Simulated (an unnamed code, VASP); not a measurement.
## Mg2BeS3 in VASP and in the unnamed code

Contents of INCAR:

```
SYSTEM = Mg2BeS3
ALGO = Normal
EDIFF = 1E-7
EDIFFG = -0.04
ENCUT = 600
GGA = PE
GGA_COMPAT = .FALSE.
IBRION = 2
ISIF = 3
ISMEAR = 0
LASPH = .TRUE.
LCHARG = .FALSE.
LREAL = .FALSE.
LWAVE = .FALSE.
NELM = 120
NELMIN = 4
NSW = 90
PREC = Accurate
SIGMA = 0.1
```

The input KPOINTS:

```
k-points
0
G
  6 6 2
  0 0 0
```

Contents of POSCAR:

```
Mg2BeS3
1.0
    3.6094375900      0.0000000000      0.0000000000
    0.0000000000      3.6094375900      0.0000000000
    0.0000000000      0.0000000000      7.8425993200
Mg Be S
2 1 3
Direct
    0.5000000000      0.0000000000      0.2626059900
    0.0000000000      0.5000000000      0.7373940100
    0.0000000000      0.0000000000      0.0000000000
    0.5000000000      0.0000000000      0.6250519800
    0.0000000000      0.5000000000      0.3749480200
    0.5000000000      0.5000000000      0.0000000000
```

Input for the unnamed code:

```yaml
crystal:
  lattice:
    - [3.60943759, 0.0, 0.0]
    - [0.0, 3.60943759, 0.0]
    - [0.0, 0.0, 7.84259932]
  atoms:
    - { symbol: Mg, position: [0.5, 0.0, 0.26260599] }
    - { symbol: Mg, position: [0.0, 0.5, 0.73739401] }
    - { symbol: Be, position: [0.0, 0.0, 0.0] }
    - { symbol: S, position: [0.5, 0.0, 0.62505198] }
    - { symbol: S, position: [0.0, 0.5, 0.37494802] }
    - { symbol: S, position: [0.5, 0.5, 0.0] }
basis:
  ecutwfc: 420
kpoints:
  mp_grid: { grid: [6, 6, 2] }
hamiltonian:
  xc: pbe
scf:
  occupations: { method: gaussian, width: 0.1 }
  lower_state_search: "off"
output:
  forces: true
  stress: true
  eigenvalues: true
relax:
  adjacent_minimum: "off"
  f_tol: 0.04
  max_steps: 70
  cell: { stress_tol: 0.4 }
```

Change from the starting cell: species swapped into the Ti2CuSb3 type (P-4m2, No. 115).

Alike in both runs: task relaxation of cell and atoms; functional PBE; k mesh 6 × 6 × 2; occupations gaussian, width 0.1 eV; no spin polarisation.

|  | VASP | unnamed code |
| --- | --- | --- |
| version | VASP 6.6.1 | unnamed code |
| potentials or method | VASP PAW PBE potentials, release 64 (Mg, Be, S), cutoff 600 eV | scalar-relativistic, plane waves, PAW |
| valence electrons in the cell | 24 | 40 |

|  | VASP | unnamed code | unnamed code less VASP |
| --- | --- | --- | --- |
| gap on the k mesh at the Fermi level, each at its own relaxed structure (eV) | 0.26 | 0.26 | -0.002 |
| relaxed volume (Å³/atom) | 22.20 | 22.34 | +0.141 |
| relaxed cell length with the largest relative difference (Å) | 11.410 | 11.476 | +0.0655 |

VASP's potentials hold 24 valence electrons a cell and the unnamed code's 40, so a difference there can come from the potentials and not from the codes.

Noted on VASP's run: the volume moved by over 15 %.

Time and hardware:

|  | VASP | unnamed code |
| --- | --- | --- |
| wall time | not given | 92 s |
| run on | 1 core | 1 thread |
| processor | Intel Xeon Platinum 8259CL (Skylake/Cascade Lake) | Arm Neoverse V1 |
| launch command | `mpirun -np 1 vasp_std > vasp.out` | `dft run input.yaml --threads 1 --pin off --max-ram 2560MiB --backend cpu --events-out ev --progress --plain --runs-dir out` |

Each time is that of a single run on a shared host, so it is rough. The unnamed code's time covers its whole relaxation, of 15 steps. The unnamed code was a development build. These times show the scale of the cost.
